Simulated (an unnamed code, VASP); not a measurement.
BeS: VASP beside the unnamed code

```
Be S
1.0
     0.00000    2.39468    2.39468
     2.39468    0.00000    2.39468
     2.39468    2.39468    0.00000
Be S
1 1
Direct
  0.00000 0.00000 0.00000
  0.25000 0.25000 0.25000
```

Change from the starting cell: strained cell.

Alike in both runs: functional PBEsol; k mesh 8 × 8 × 8; occupations gaussian, width 0.02 eV; no spin polarisation.

The unnamed code relaxed the structure, and its values are those at the end. VASP's run is a single point on that final structure, the one shown.

```csv
,VASP,unnamed code
version,VASP 6.6.1,unnamed code
potentials or method,"VASP PAW PBE potentials, release 64 (Be, S)","scalar-relativistic, plane waves, PAW"
plane-wave cutoff (eV),600,420
valence electrons in the cell,8,8
```

VASP gave:

| Property | Result |
| --- | --- |
| gap on the k mesh at the Fermi level (eV) | 2.84 |
| least direct gap on the mesh (eV) | 5.59 |
| pressure (GPa) | 3.3 |

**Question.** What did the unnamed code give for the same quantities?

**Answer.** gap on the k mesh at the Fermi level (eV): 2.84; least direct gap on the mesh (eV): 5.56; pressure (GPa): 3.1.

VASP's potentials were made for PBE, not for PBEsol, and the unnamed code warns of the same on its side. The functional is the same, so the differences come from potentials, cutoffs and numerics. The unnamed code's warnings: stress scf threshold loose.

Time and hardware:

|  | VASP | unnamed code |
| --- | --- | --- |
| wall time | not given | 0.7 s |
| run on | 1 core | 4 threads |
| processor | Intel Xeon 8259CL | AMD EPYC 7R43 (Zen 3) |
| launch command | `mpirun -np 1 vasp_std > vasp.out` | `dft run input.yaml --threads 4 --pin off --max-ram 10240MiB --backend cpu --events-out ev --progress --plain --runs-dir out` |

Each run was timed once on a shared host, so it is rough. The unnamed code's time covers its whole relaxation. The unnamed code was a development build. These times show the scale of the cost.
